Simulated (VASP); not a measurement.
TiSi (CsCl type): single point with PBE

Crystal: TiSi (CsCl type).

```
CELL_PARAMETERS angstrom
3.11423 0.00000 0.00000
0.00000 3.11423 0.00000
0.00000 0.00000 3.11423
ATOMIC_POSITIONS crystal
Ti 0.00000 0.00000 0.00000
Si 0.50000 0.50000 0.50000
```

```json
{"Program": "VASP 6.6.1", "Task": "single point", "Functional": "PBE", "Potentials or basis": "VASP PAW PBE potentials, release 64 (Ti_sv, Si)", "Cutoff": "400 eV", "k mesh": "14 × 14 × 14", "Occupations": "fermi-dirac, width 0.05 eV", "Spin": "no spin polarisation", "Dipole correction": "no", "k mesh for the DOS": "21 × 21 × 21", "Occupations for the DOS": "tetrahedron", "Further INCAR settings": "ALGO = Normal; EDIFF = 1e-06; NBANDS = 15"}
```

| Item | Value |
| --- | --- |
| Valence electrons inside the program's atomic spheres | Ti 10.31; Si 1.64 |

Levels at points of the mesh, in eV from the Fermi level:
| k point | band 5 | band 6 | band 7 | band 8 | band 9 | band 10 | band 11 | band 12 |
| --- | --- | --- | --- | --- | --- | --- | --- | --- |
| (0.00, 0.00, 0.00) | -11.25 | -1.52 | -1.52 | 2.02 | 2.02 | 2.02 | 2.48 | 2.48 |

Wall time 69 s on 1 thread of AMD EPYC (Zen 4), with other jobs on the host, peak memory 0.17 GiB.
